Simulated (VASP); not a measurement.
# Si (Fd-3m) in VASP: relaxation of cell and atoms with LDA

Aim: the relaxation of cell and atoms of Si with LDA.

Everything below comes from runs of VASP 6.6.1. Logs are shortened: lines on timing, memory, paths and dates and some standing lists are left out, and cuts for length are marked.

### Step 1. The cell of the first run

It takes space group Fd-3m (No. 227, cubic). Conventional cell: a = 5.402 Å, b = 5.402 Å, c = 5.402 Å, α = 90.00°, β = 90.00°, γ = 90.00°. Si (site symmetry -43m) has 4 Si at 2.34 Å within 3.1 Å.

### Step 2. Relaxation of cell and atoms, LDA

Input file INCAR:

```
SYSTEM = Si
  PREC = Accurate
  ENCUT = 500
  EDIFF = 1E-7
  ISMEAR = 0
  SIGMA = 0.02
  LREAL = .False.
  LASPH = .True.
  NELM = 120
  ALGO = Normal
  ISIF = 3
  LWAVE = .False.
  LCHARG = .False.
  GGA = CA
  IBRION = 2
  NSW = 100
  EDIFFG = -0.005
  GGA_COMPAT = .False.
  NELMIN = 4
```

Input file KPOINTS:

```
regular mesh
0
Gamma
  12 12 12
  0 0 0
```

Input file POSCAR:

```
Si
1.0
    0.0000000000      2.7009711380      2.7009711380
    2.7009711380      0.0000000000      2.7009711380
    2.7009711380      2.7009711380      0.0000000000
Si
2
Direct
    0.7500000000      0.7500000000      0.7500000000
    0.5000000000      0.5000000000      0.5000000000
```

Potentials or basis: VASP PAW LDA potentials, release 64 (Si).

The run is started by

```
$ cat potpaw_LDA.64/Si/POTCAR > POTCAR
$ mpirun -np 1 vasp_std > vasp.out
```

OUTCAR:

```text
SYSTEM = Si
   PREC = Accurate
   ENCUT = 500
   EDIFF = 1E-7
   ISMEAR = 0
   LREAL = .False.
   LASPH = .True.
   NELM = 120
   ISIF = 3
   GGA = CA
   IBRION = 2
   NSW = 100
   EDIFFG = -0.005
   NELMIN = 4

 ion  position               nearest neighbor table
   1  0.750  0.750  0.750-   2 2.34   2 2.34   2 2.34   2 2.34
   2  0.500  0.500  0.500-   1 2.34   1 2.34   1 2.34   1 2.34

  LATTYP: Found a face centered cubic cell.
 ALAT       =     5.4019422760

  Lattice vectors:

 A1 = (   0.0000000000,   2.7009711380,   2.7009711380)
 A2 = (   2.7009711380,   0.0000000000,   2.7009711380)
 A3 = (   2.7009711380,   2.7009711380,   0.0000000000)

Analysis of symmetry for initial positions (statically):
=====================================================================
 Subroutine PRICEL returns:
 Original cell was already a primitive cell.

 Routine SETGRP: Setting up the symmetry group for a
 face centered cubic supercell.

 Subroutine GETGRP returns: Found 48 space group operations
 (whereof 24 operations were pure point group operations)
 out of a pool of 48 trial point group operations.

The static configuration has the point symmetry T_d .
 The point group associated with its full space group is O_h .

Analysis of symmetry for dynamics (positions and initial velocities):
=====================================================================
 Subroutine PRICEL returns:
 Original cell was already a primitive cell.

 Routine SETGRP: Setting up the symmetry group for a
 face centered cubic supercell.

 Subroutine GETGRP returns: Found 48 space group operations
 (whereof 24 operations were pure point group operations)
 out of a pool of 48 trial point group operations.

The dynamic configuration has the point symmetry T_d .
 The point group associated with its full space group is O_h .

 Subroutine INISYM returns: Found 48 space group operations
 (whereof 24 operations are pure point group operations),
 and found     1 'primitive' translations

----------------------------------------------------------------------------------------
[... 149 lines left out ...]
  -------------------------------------------------------------------------------------
  Total        0.0115386      0.0115386      0.0115386      0.0000000      0.0000000      0.0000000
  in kB        0.4691085      0.4691085      0.4691085      0.0000000      0.0000000      0.0000000
  external PRESSURE =       0.4691085 kB  Pullay stress =       0.0000000 kB

 VOLUME and BASIS-vectors are now :
 -----------------------------------------------------------------------------
  energy-cutoff  :      500.00
  volume of cell :       39.41
      direct lattice vectors                 reciprocal lattice vectors
     0.000000000  2.700971138  2.700971138    -0.185118602  0.185118602  0.185118602
     2.700971138  0.000000000  2.700971138     0.185118602 -0.185118602  0.185118602
     2.700971138  2.700971138  0.000000000     0.185118602  0.185118602 -0.185118602

 POSITION                                       TOTAL-FORCE (eV/Angst)
 -----------------------------------------------------------------------------------
      4.05146      4.05146      4.05146        -0.000000     -0.000000     -0.000000
      2.70097      2.70097      2.70097         0.000000      0.000000      0.000000
 -----------------------------------------------------------------------------------
    total drift:                                0.000000      0.000000     -0.000000

  FREE ENERGIE OF THE ION-ELECTRON SYSTEM (eV)
  ---------------------------------------------------
  free  energy   TOTEN  =       -11.9197022017 eV

  energy  without entropy=      -11.9197022017  energy(sigma->0) =      -11.91970220

--------------------------------------- Ionic step        2  -------------------------------------------

 number of electron       8.0000001 magnetization

 Free energy of the ion-electron system (eV)
  ---------------------------------------------------
  ext. energy  EPLUGINS =         0.00000000
  ---------------------------------------------------
  free energy    TOTEN  =       -11.91970333 eV

  energy without entropy =      -11.91970333  energy(sigma->0) =      -11.91970333

 E-fermi :   6.0096     XC(G=0):  -9.6626

 val. band max:        5.9246329992   @ k =   0.0000   0.0000   0.0000
 cond. band min:       6.3680636207   @ k =   0.4167   0.4167   0.0000
 fundamental gap:      0.4434306215
 Fermi energy:         6.0096160677

 k-point     1 :       0.0000    0.0000    0.0000
  band No.  band energies     occupation
      1      -6.1362      2.00000
      2       5.9246      2.00000
      3       5.9246      2.00000
      4       5.9246      2.00000
      5       8.4552      0.00000
      6       8.4552      0.00000
      7       8.4552      0.00000
      8       9.3073      0.00000
[... 243 lines left out ...]
 k-point    24 :      -0.4167    0.1667    0.0000
  band No.  band energies     occupation
      1      -3.4840      2.00000
      2      -0.9167      2.00000
      3       2.8812      2.00000
      4       4.3131      2.00000
      5       8.0326      0.00000
      6       9.9415      0.00000
      7      10.2813      0.00000
      8      13.8548      0.00000

 [... further k-points ...]
[... 5 lines left out ...]
  --------------------------------------------------------------------------------------
  -------------------------------------------------------------------------------------
  Total       -0.0085846     -0.0085846     -0.0085846      0.0000000      0.0000000      0.0000000
  in kB       -0.3487211     -0.3487211     -0.3487211      0.0000000      0.0000000      0.0000000
  external PRESSURE =      -0.3487211 kB  Pullay stress =       0.0000000 kB

 VOLUME and BASIS-vectors are now :
 -----------------------------------------------------------------------------
  energy-cutoff  :      500.00
  volume of cell :       39.44
      direct lattice vectors                 reciprocal lattice vectors
    -0.000000000  2.701722888  2.701722888    -0.185067093  0.185067093  0.185067093
     2.701722888  0.000000000  2.701722888     0.185067093 -0.185067093  0.185067093
     2.701722888  2.701722888  0.000000000     0.185067093  0.185067093 -0.185067093

 POSITION                                       TOTAL-FORCE (eV/Angst)
 -----------------------------------------------------------------------------------
      4.05258      4.05258      4.05258        -0.000000     -0.000000     -0.000000
      2.70172      2.70172      2.70172         0.000000      0.000000      0.000000
 -----------------------------------------------------------------------------------
    total drift:                                0.000000      0.000000     -0.000000

  FREE ENERGIE OF THE ION-ELECTRON SYSTEM (eV)
  ---------------------------------------------------
  free  energy   TOTEN  =       -11.9197033270 eV

  energy  without entropy=      -11.9197033270  energy(sigma->0) =      -11.91970333

 reached required accuracy - stopping structural energy minimisation
```

CONTCAR:

```text
Si
   1.00000000000000
    -0.0000000000000000    2.7017228884930682    2.7017228884930682
     2.7017228884930682    0.0000000000000000    2.7017228884930682
     2.7017228884930682    2.7017228884930682    0.0000000000000000
  Si
     2
Direct
     0.7500000000000000    0.7500000000000000    0.7500000000000000
     0.5000000000000000    0.5000000000000000    0.5000000000000000

  0.00000000E+00  0.00000000E+00  0.00000000E+00
  0.00000000E+00  0.00000000E+00  0.00000000E+00
```

Run time: 12 s. Hardware: 1 thread of Intel Xeon 8481C, shared host; peak memory 0.14 GiB.

Results:

| Quantity | Value |
| --- | --- |
| Free energy | -11.9197 eV |
| Relaxed volume | 19.72 Å³/atom |
| Relaxed cell | a = 3.821 Å, b = 3.821 Å, c = 3.821 Å, α = 60.00°, β = 60.00°, γ = 60.00° |
| Space group after relaxing (to 0.1 Å) | Fd-3m (No. 227) |
| Energy gained by relaxing | 0.0 meV/atom |
| Ionic steps | 2 |
| Pressure after relaxing | 0.0 GPa |
| Band gap on the k mesh | 0.44 eV (least direct gap 2.53 eV) |

Final structure:
```
CELL_PARAMETERS angstrom
0.00000 2.70172 2.70172
2.70172 0.00000 2.70172
2.70172 2.70172 0.00000
ATOMIC_POSITIONS crystal
Si 0.75000 0.75000 0.75000
Si 0.50000 0.50000 0.50000
```
